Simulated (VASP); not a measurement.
# CrO2 (P4_2/mnm) in VASP: single point with PBE

Aim: the single point of CrO2 with PBE.

Program: VASP 6.6.1. These are calculated values, not measurements. Logs are shortened: lines on timing, memory, paths and dates and some standing lists are left out, and cuts for length are marked.

**1. The cell of the first run**

Symmetry: P4_2/mnm, No. 136, tetragonal system. The conventional cell has a = 4.444 Å, b = 4.444 Å, c = 2.921 Å, α = 90.00°, β = 90.00°, γ = 90.00°. Cr (site symmetry mmm) has 6 O at 1.91 Å within 2.5 Å. O (site symmetry m2m) has 3 Cr at 1.91 Å and 1 O at 2.47 Å within 2.5 Å.

**2. Single point, PBE, collinear spin, ferromagnetic start**

Contents of INCAR:

```
ALGO = Normal
EDIFF = 1E-6
ENCUT = 520
GGA = PE
ISIF = 2
ISMEAR = 0
ISPIN = 2
LASPH = True
LCHARG = False
LMAXMIX = 4
LORBIT = 11
LREAL = False
LWAVE = False
MAGMOM = 1.9 1.9 0 0 0 0
NBANDS = 37
NELM = 150
PREC = Accurate
SIGMA = 0.1
```

Contents of KPOINTS:

```
k-points
0
Gamma
  8 8 12
```

Contents of POSCAR:

```
CrO2
1.0
    4.4443384164      0.0000000000      0.0000000000
    0.0000000000      4.4443384164      0.0000000000
    0.0000000000      0.0000000000      2.9210035269
Cr O
2 4
Direct
    0.0000000000      0.0000000000      0.0000000000
    0.5000000000      0.5000000000      0.5000000000
    0.3035931949      0.3035931949      0.0000000000
    0.1964068051      0.8035931949      0.5000000000
    0.6964068051      0.6964068051      0.0000000000
    0.8035931949      0.1964068051      0.5000000000
```

Potentials or basis: VASP PAW PBE potentials, release 64 (Cr_pv, O).

The run is started by

```bash
> cat potpaw_PBE.64/Cr_pv/POTCAR potpaw_PBE.64/O/POTCAR > POTCAR
> mpirun -np 1 vasp_std > vasp.out
```

OUTCAR:

```text
EDIFF = 1E-6
   ENCUT = 520
   GGA = PE
   ISIF = 2
   ISMEAR = 0
   ISPIN = 2
   LASPH = True
   LORBIT = 11
   LREAL = False
   NELM = 150
   PREC = Accurate

 ion  position               nearest neighbor table
   1  0.000  0.000  0.000-   3 1.91   5 1.91   4 1.91   6 1.91   4 1.91   6 1.91
   2  0.500  0.500  0.500-   4 1.91   6 1.91   5 1.91   3 1.91   3 1.91   5 1.91
   3  0.304  0.304  0.000-   1 1.91   2 1.91   2 1.91
   4  0.196  0.804  0.500-   2 1.91   1 1.91   1 1.91
   5  0.696  0.696  0.000-   1 1.91   2 1.91   2 1.91
   6  0.804  0.196  0.500-   2 1.91   1 1.91   1 1.91

  LATTYP: Found a simple tetragonal cell.
 ALAT       =     4.4443384164
 C/A-ratio  =     0.6572414729

  Lattice vectors:

 A1 = (   4.4443384164,   0.0000000000,   0.0000000000)
 A2 = (   0.0000000000,   4.4443384164,   0.0000000000)
 A3 = (   0.0000000000,   0.0000000000,   2.9210035269)

Analysis of symmetry for initial positions (statically):
=====================================================================
 Subroutine PRICEL returns:
 Original cell was already a primitive cell.

 Routine SETGRP: Setting up the symmetry group for a
 simple tetragonal supercell.

 Subroutine GETGRP returns: Found 16 space group operations
 (whereof  8 operations were pure point group operations)
 out of a pool of 16 trial point group operations.

The static configuration has the point symmetry D_2h.
 The point group associated with its full space group is D_4h.

Analysis of symmetry for dynamics (positions and initial velocities):
=====================================================================
 Subroutine PRICEL returns:
 Original cell was already a primitive cell.

 Routine SETGRP: Setting up the symmetry group for a
 simple tetragonal supercell.

 Subroutine GETGRP returns: Found 16 space group operations
 (whereof  8 operations were pure point group operations)
 out of a pool of 16 trial point group operations.

The dynamic configuration has the point symmetry D_2h.
 The point group associated with its full space group is D_4h.

Analysis of structural, dynamic, and magnetic symmetry:
=====================================================================
 Subroutine PRICEL returns:
 Original cell was already a primitive cell.

 Routine SETGRP: Setting up the symmetry group for a
 simple tetragonal supercell.

 Subroutine GETGRP returns: Found 16 space group operations
 (whereof  8 operations were pure point group operations)
 out of a pool of 16 trial point group operations.

The overall configuration has the point symmetry D_2h.
 The point group associated with its full space group is D_4h.

 Subroutine INISYM returns: Found 16 space group operations
 (whereof  8 operations are pure point group operations),
 and found     1 'primitive' translations

----------------------------------------------------------------------------------------

                                     Primitive cell

  volume of cell :      57.6961

  direct lattice vectors                    reciprocal lattice vectors
     4.444338416  0.000000000  0.000000000     0.225005368  0.000000000  0.000000000
     0.000000000  4.444338416  0.000000000     0.000000000  0.225005368  0.000000000
     0.000000000  0.000000000  2.921003527     0.000000000  0.000000000  0.342348097

  length of vectors
     4.444338416  4.444338416  2.921003527     0.225005368  0.225005368  0.342348097

  position of ions in fractional coordinates (direct lattice)
     0.000000000  0.000000000  0.000000000
     0.500000000  0.500000000  0.500000000
     0.303593195  0.303593195  0.000000000
     0.196406805  0.803593195  0.500000000
     0.696406805  0.696406805  0.000000000
     0.803593195  0.196406805  0.500000000

  ion indices of the primitive-cell ions
   primitive index   ion index
                 1           1
                 2           2
                 3           3
                 4           4
                 5           5
                 6           6

----------------------------------------------------------------------------------------

 KPOINTS: k-points

[... 47 lines left out ...]
  0.500000  0.125000  0.083333      8.000000
 [... further k-points ...]
   k-points           NKPTS =    105   k-points in BZ     NKDIM =    105   number of bands    NBANDS=     37
   number of dos      NEDOS =    301   number of ions     NIONS =      6
   total plane-waves  NPLWV =  31104
   dimension x,y,z NGX =    36 NGY =   36 NGZ =   24
   dimension x,y,z NGXF=    72 NGYF=   72 NGZF=   48
   ions per type =               2   4
   NGX,Y,Z   is equivalent  to a cutoff of  13.47, 13.47, 13.66 a.u.
   NGXF,Y,Z  is equivalent  to a cutoff of  26.93, 26.93, 27.32 a.u.
 SYSTEM =  unknown system
   PREC   = accura    normal or accurate (medium, high low for compatibility)
   ISTART =      0    job   : 0-new  1-cont  2-samecut
   ICHARG =      2    charge: 1-file 2-atom 10-const
   ISPIN  =      2    spin polarized calculation?
   LNONCOLLINEAR =      F non collinear calculations
   LSORBIT =      F    spin-orbit coupling
   LASPH  =      T    aspherical Exc in radial PAW
   ENCUT  =  520.0 eV  38.22 Ry    6.18 a.u.   8.26  8.26  5.43*2*pi/ulx,y,z
   NELM   =    150;   NELMIN=  2; NELMDL= -5     # of ELM steps
   EDIFF  = 0.1E-05   stopping-criterion for ELM
   LREAL  =      F    real-space projection
   EDIFFG = 0.1E-04   stopping-criterion for IOM
   NSW    =      0    number of steps for IOM
   IBRION =     -1    ionic relax: 0-MD 1-quasi-New 2-CG
   NFREE  =      0    steps in history (QN), initial steepest desc. (CG)
   ISIF   =      2    stress and relaxation
   ISYM   =      2    0-nonsym 1-usesym 2-fastsym
   POTIM  = 0.5000    time-step for ionic-motion
   TEBEG  =    0.0;   TEEND  =   0.0 temperature during run
   PSTRESS=    0.0 pullay stress
   NELECT =      48.0000    total number of electrons
   NUPDOWN=      -1.0000    fix difference up-down
   EMIN   =  10.00;   EMAX   =-10.00  energy-range for DOS
   EFERMI =   0.00;   METHOD = LEGACY
   ISMEAR =     0;   SIGMA  =   0.10  broadening in eV -4-tet -1-fermi 0-gaus
   EFERMI_NEDOS =   21; number of points for ismear=-14 and -15
   IALGO  =     38    algorithm
   IMIX   =      4    mixing-type and parameters
     AMIX     =   0.40;   BMIX     =  1.00
     AMIX_MAG =   1.60;   BMIX_MAG =  1.00
  volume/ion in A,a.u.               =       9.62        64.89
  Fermi-wavevector in a.u.,A,eV,Ry     =   1.539713  2.909636 32.255555  2.370716
  Thomas-Fermi vector in A             =   2.645902
   LORBIT       =     11    0 simple, 1 ext, 2 COOP (PROOUT), +10 PAW based schemes
   GGA     = PE    functional components
   LHFCALC =     F    Hartree Fock is set to
   AEXX    =    0.0000 exact exchange contribution
   IVDW    =     0    specifies the selected vdW correction
   LEPSILON=     F    determine dielectric tensor
   LRPA    =     F    only Hartree local field effects (RPA)
 spin polarized calculation
 Gauss-broadening in eV      SIGMA  =   0.10
  energy-cutoff  :      520.00
  volume of cell :       57.70
 maximum number of plane-waves:      1575
 NGX is ok and might be reduce to    36

 number of electron      48.0000004 magnetization       3.9998096

 Free energy of the ion-electron system (eV)
  ---------------------------------------------------
  ext. energy  EPLUGINS =         0.00000000
  ---------------------------------------------------
  free energy    TOTEN  =       -50.35737158 eV

  energy without entropy =      -50.35080966  energy(sigma->0) =      -50.35409062

 E-fermi :   5.5090     XC(G=0): -11.8393

 val. band max:        5.5081945793   @ k =   0.3750   0.0000   0.0833
 cond. band min:       5.5126557825   @ k =   0.1250   0.1250   0.1667
 fundamental gap:      0.0044612032
 Fermi energy:         5.5089503042

 spin component 1

 k-point     1 :       0.0000    0.0000    0.0000
  band No.  band energies     occupation
      1     -39.4018      1.00000
      2     -39.4018      1.00000
      3     -39.2782      1.00000
      4     -39.2782      1.00000
      5     -39.2031      1.00000
      6     -39.1899      1.00000
[... 925 lines left out ...]
     35      15.6266      0.00000
     36      15.6266      0.00000

 [... further k-points ...]

 spin component 2

 k-point     1 :       0.0000    0.0000    0.0000
  band No.  band energies     occupation
      1     -37.3750      1.00000
      2     -37.3750      1.00000
      3     -37.0309      1.00000
      4     -37.0309      1.00000
      5     -36.8379      1.00000
      6     -36.8221      1.00000
[... 925 lines left out ...]
     35      15.8358      0.00000
     36      15.8358      0.00000

 [... further k-points ...]

 [bands above 36 left out]

------------------------ aborting loop because EDIFF is reached ----------------------------------------

  FORCE on cell =-STRESS in cart. coord.  units (eV):
  Direction    XX          YY          ZZ          XY          YZ          ZX
  --------------------------------------------------------------------------------------
  -------------------------------------------------------------------------------------
  Total        0.1957107      0.1957107      0.2922398     -0.0000000      0.0000000      0.0000000
  in kB        5.4347414      5.4347414      8.1152833     -0.0000000      0.0000000      0.0000000
  external PRESSURE =       6.3282554 kB  Pullay stress =       0.0000000 kB

 VOLUME and BASIS-vectors are now :
 -----------------------------------------------------------------------------
  energy-cutoff  :      520.00
  volume of cell :       57.70
      direct lattice vectors                 reciprocal lattice vectors
     4.444338416  0.000000000  0.000000000     0.225005368  0.000000000  0.000000000
     0.000000000  4.444338416  0.000000000     0.000000000  0.225005368  0.000000000
     0.000000000  0.000000000  2.921003527     0.000000000  0.000000000  0.342348097

 POSITION                                       TOTAL-FORCE (eV/Angst)
 -----------------------------------------------------------------------------------
      0.00000      0.00000      0.00000         0.000000      0.000000      0.000000
      2.22217      2.22217      1.46050         0.000000      0.000000      0.000000
      1.34927      1.34927      0.00000        -0.014731     -0.014731     -0.000000
      0.87290      3.57144      1.46050         0.014731     -0.014731      0.000000
      3.09507      3.09507      0.00000         0.014731      0.014731      0.000000
      3.57144      0.87290      1.46050        -0.014731      0.014731      0.000000
 -----------------------------------------------------------------------------------
    total drift:                               -0.000000      0.000000      0.000000

  FREE ENERGIE OF THE ION-ELECTRON SYSTEM (eV)
  ---------------------------------------------------
  free  energy   TOTEN  =       -50.3573715757 eV

  energy  without entropy=      -50.3508096612  energy(sigma->0) =      -50.35409062

 total charge

# of ion       s       p       d       tot
------------------------------------------
    1        0.362   6.455   4.015  10.832
    2        0.362   6.455   4.015  10.832
    3        1.572   3.458   0.000   5.030
    4        1.572   3.458   0.000   5.030
    5        1.572   3.458   0.000   5.030
    6        1.572   3.458   0.000   5.030
--------------------------------------------------
tot          7.011  26.742   8.030  41.784

 magnetization (x)

# of ion       s       p       d       tot
------------------------------------------
    1        0.024   0.031   2.049   2.105
    2        0.024   0.031   2.049   2.105
    3       -0.003  -0.075   0.000  -0.078
    4       -0.003  -0.075   0.000  -0.078
    5       -0.003  -0.075   0.000  -0.078
    6       -0.003  -0.075   0.000  -0.078
--------------------------------------------------
tot          0.037  -0.236   4.099   3.900
```

Run time: 7.8 min. Hardware: 1 thread of Intel Xeon (Emerald Rapids), shared host; peak memory 0.41 GiB.

What came out:

* Free energy: -50.3574 eV
* Pressure: 0.6 GPa
* Largest force: 0.021 eV/Å
* Band gap on the k mesh: zero (filled and empty bands overlap)
* Net moment: 4.00 μB per cell
* Site moments: Cr +2.10; O -0.08 μB
* Valence electrons inside the program's atomic spheres: Cr 10.83; O 5.03

Forces in eV/Å, atoms in the order of the input:
```
Cr   0.000  0.000  0.000
Cr   0.000  0.000  0.000
O   -0.015 -0.015  0.000
O    0.015 -0.015  0.000
O    0.015  0.015  0.000
O   -0.015  0.015  0.000
```

Stress tensor (GPa, compression positive):
```
0.54 0.00 0.00
0.00 0.54 0.00
0.00 0.00 0.81
```

Caveat: semilocal functionals often make such compounds metallic where correlation or magnetic order opens a gap, which also shifts bond lengths; the run started ferromagnetic, and an antiferromagnetic order may lie lower in energy. With open d or f shells a metallic result of PBE can be an artefact of self-interaction; +U or a hybrid may open a gap.
